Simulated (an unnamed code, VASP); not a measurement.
One calculation of Si4F, two programs

```xyz
5
Lattice="-2.1116 2.1116 4.6457 2.1116 -2.1116 4.6457 2.1116 2.1116 -4.6457" Properties=species:S:1:pos:R:3 pbc="T T T"
Si    0.0000    2.1116    2.3228
Si    2.1116    0.0000    2.3228
Si    0.0000    0.0000    3.5063
Si    0.0000    0.0000    5.7850
F     0.0000    0.0000    0.0000
```

Change from the starting cell: species swapped into the SrAl4 type (I4/mmm, No. 139).

Alike in both runs: functional PBE; k mesh 6 × 6 × 6; occupations gaussian, width 0.1 eV; no spin polarisation.

The unnamed code relaxed the structure, and its values are those at the end. VASP's run is a single point on that final structure, the one shown.

|  | VASP | unnamed code |
| --- | --- | --- |
| version | VASP 6.6.1 | unnamed code |
| potentials or method | VASP PAW PBE potentials, release 64 (Si, F) | scalar-relativistic, plane waves, PAW |
| plane-wave cutoff (eV) | 520 | 420 |
| valence electrons in the cell | 23 | 23 |

The unnamed code gave:

* gap on the k mesh at the Fermi level (eV): none
* pressure (GPa): 0.2

Q: What did VASP give for the same quantities?

A: gap on the k mesh at the Fermi level (eV): none; pressure (GPa): 0.1.

A gap of «none» marks a metal or a gap that the smearing closes. With one functional, cell and mesh, what is left measures potentials, basis and numerics.

Cost of the runs:

- unnamed code: 7.3 s of wall time on 1 thread of an Intel Xeon 6975P-C (Granite Rapids), started by `dft run input.yaml --threads 1 --pin off --max-ram 2560MiB --backend cpu --events-out ev --progress --plain --runs-dir out`.

Each run was timed once on a host shared with other jobs, which can slow it. The unnamed code's time covers its whole relaxation, of 5 steps. The unnamed code was a development build.
